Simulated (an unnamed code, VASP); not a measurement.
# TiN in VASP and in the unnamed code

```xyz
10
Lattice="3.0028 0.0000 0.0000 0.0000 4.2466 0.0000 0.0000 0.0000 20.0055" Properties=species:S:1:pos:R:3 pbc="T T T"
Ti    0.0000    0.0000    7.1945
Ti    1.5014    2.1233    8.3920
Ti    0.0000    0.0000   10.0028
Ti    1.5014    2.1233   11.6135
Ti    0.0000    0.0000   12.8111
N     0.0000    2.1233    7.0359
N     1.5014    0.0000    8.4836
N     0.0000    2.1233   10.0028
N     1.5014    0.0000   11.5220
N     0.0000    2.1233   12.9696
```

Alike in both runs: functional PBE; k mesh 14 × 10 × 1; occupations methfessel-paxton of order 1, width 0.1 eV; no spin polarisation.

The unnamed code relaxed the structure, and its values are those at the end. VASP's run is a single point on that final structure, the one shown.

|  | VASP | unnamed code |
| --- | --- | --- |
| version | VASP 6.6.1 | unnamed code |
| potentials or method | VASP PAW PBE potentials, release 64 (Ti_sv, N), cutoff 520 eV | scalar-relativistic, plane waves, PAW |
| valence electrons in the cell | 85 | 85 |

```csv
,VASP,unnamed code,unnamed code less VASP
gap on the k mesh at the Fermi level (eV),none,none,-
rms of the force components (eV/Å),0.016,0.000,-0.0154
```

A gap of «none» marks a metal or a gap that the smearing closes. With one functional, cell and mesh, what is left measures potentials, basis and numerics. The unnamed code's warnings: vacuum density over bound.

Run times:

|  | VASP | unnamed code |
| --- | --- | --- |
| wall time | not given | 198 s |
| run on | 1 core | 4 threads |
| processor | Intel Xeon 8259CL | Arm Neoverse V2 |
| launch command | `mpirun -np 1 vasp_std > vasp.out` | `dft run input.yaml --threads 4 --pin off --max-ram 10240MiB --backend cpu --events-out ev --progress --plain --runs-dir out` |

Each time is that of a single run on a host shared with other jobs, which can slow it. The unnamed code's time covers its whole relaxation, of 7 steps. The unnamed code was a development build. These times show the scale of the cost.
